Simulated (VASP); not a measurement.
Here is a VASP 6.6.1 calculation.

INCAR

```
SYSTEM = TiAl
PREC = Accurate
ENCUT = 550
EDIFF = 1E-6
ISMEAR = 0
SIGMA = 0.15
LREAL = .FALSE.
LASPH = .TRUE.
NELM = 300
ALGO = All
ISIF = 2
LWAVE = .FALSE.
LCHARG = .FALSE.
GGA = PS
NBANDS = 32
GGA_COMPAT = .FALSE.
ISEARCH = 1
KPAR = 4
```

KPOINTS

```
regular mesh
0
G
  19 19 7
  0 0 0
```

The input POSCAR:

```
TiAl
1.0
    0.0000000000     -3.1564740775      0.0000000000
    0.0000000000      0.0000000000     -3.1564740775
   15.4694222324      0.0000000000      0.0000000000
Ti Al
3 3
Direct
    0.0000000000      0.0000000000      0.1530243146
    0.0000000000      0.0000000000      0.3570703371
    0.0000000000      0.0000000000      0.5611163597
    0.5000000000      0.5000000000      0.0510013033
    0.5000000000      0.5000000000      0.2550473259
    0.5000000000      0.5000000000      0.4590933484
```

Potentials or basis: VASP PAW PBE potentials, release 64 (Ti_sv, Al).

Command:

```console
$ cat potpaw_PBE.64/Ti_sv/POTCAR potpaw_PBE.64/Al/POTCAR > POTCAR
$ mpirun -np 4 vasp_std > vasp.out
```

(1) Predict the largest force.

(2) Estimate the band gap on the k mesh.

(3) Estimate the pressure.

Answers

(1) 0.636 eV/Å.

(2) zero (an odd number of electrons rules out a gap without spin polarisation).

(3) -3.0 GPa.

Caveat: the cell differs from its parent crystal (the distance across one plane changed); the PAW data sets were made with another functional, which shifts forces and pressure a little.

Run time: the PBEsol single point behind this (6 atoms in its input) took 20 min of wall time on 4 MPI ranks of Intel Xeon Platinum 8488C (Sapphire Rapids). The host was shared, so the time is rough.
